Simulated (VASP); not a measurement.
## ZrS2: single point with revPBE+D3(BJ)

ZrS2, a sheet with vacuum:

```
S Zr
1.0
     3.63460    0.00000    0.00000
    -1.81730    3.14766    0.00000
     0.00000    0.00000   29.60000
S Zr
2 1
Direct
  0.33333 0.66667 0.23586
  0.66667 0.33333 0.33509
  0.00000 0.00000 0.28547
```

| Property | Result |
| --- | --- |
| Program | VASP 6.6.1 |
| Task | single point |
| Functional | revPBE |
| Dispersion | D3(BJ) |
| Potentials or basis | VASP PAW PBE potentials, release 64 (S, Zr_sv) |
| Cutoff | 400 eV |
| k mesh | 12 × 12 × 1 |
| Occupations | gaussian, width 0.03 eV |
| Spin | no spin polarisation |

```
Band gap on the k mesh     : 1.08 eV (least direct gap 1.71 eV)
Dispersion energy per atom : -0.488 eV
```

Levels at points of the mesh, in eV from the valence-band top:
| k point | band 9 | band 10 | band 11 | band 12 | band 13 | band 14 | band 15 | band 16 |
| --- | --- | --- | --- | --- | --- | --- | --- | --- |
| (0.00, 0.00, 0.00) | -2.59 | -0.91 | 0.00 | 0.00 | 1.71 | 1.71 | 2.55 | 5.20 |
| (0.50, 0.00, 0.00) | -2.42 | -2.34 | -1.22 | -0.92 | 1.08 | 3.50 | 3.85 | 5.61 |

Wall time 110 s on 1 thread of Intel(R) Xeon(R) Platinum 8375C CPU @ 2.90GHz (Ice Lake), on a shared host, peak memory 0.36 GiB.
